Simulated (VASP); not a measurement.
A run of VASP 6.6.1 is set up as follows.

The input INCAR:

```
PREC     = Accurate       # precision mode
ENCUT    = 500            # plane-wave cutoff, eV
EDIFF    = 1E-7           # SCF threshold, eV
ISMEAR   = 0              # smearing method
SIGMA    = 0.01           # smearing width, eV
LREAL    = F              # projectors in reciprocal space
LASPH    = T              # aspherical terms in the spheres
NELM     = 120            # most SCF steps
ALGO     = Normal         # electronic algorithm
ISIF     = 3              # what is computed and relaxed
LWAVE    = F              # write WAVECAR
LCHARG   = F              # write CHGCAR
GGA      = RE             # functional
IVDW     = 12             # dispersion correction
IBRION   = 2              # ionic algorithm
NSW      = 100            # ionic steps
EDIFFG   = -0.01          # ionic threshold
GGA_COMPAT= F            
NELMIN   = 4
```

File KPOINTS:

```
regular mesh
0
Gamma
  6 6 6
```

Contents of POSCAR:

```
AlAs
1.0
    0.0000000000      2.8304000000      2.8304000000
    2.8304000000      0.0000000000      2.8304000000
    2.8304000000      2.8304000000      0.0000000000
Al As
1 1
Direct
    0.0000000000      0.0000000000      0.0000000000
    0.7500000000      0.7500000000      0.7500000000
```

Potentials or basis: VASP PAW PBE potentials, release 64 (Al, As).

Command:

```console
$ cat potpaw_PBE.64/Al/POTCAR potpaw_PBE.64/As/POTCAR > POTCAR
$ mpirun -np 1 vasp_std > vasp.out
```

(1) Predict the band gap on the k mesh.

(2) What does it give for the space group after relaxing (to 0.1 Å)?

(3) Estimate the relaxed cell.

## Answers

(1) 1.47 eV (least direct gap 2.26 eV).

(2) F-43m (No. 216).

(3) a = 3.987 Å, b = 3.987 Å, c = 3.987 Å, α = 60.00°, β = 60.00°, γ = 60.00°.

Run time: the revPBE+D3(BJ) cell relaxation behind this (2 atoms in its input) needed 36 s (wall time) on one MPI rank of Intel Xeon 8259CL. The host was shared with other jobs, which can slow a run.
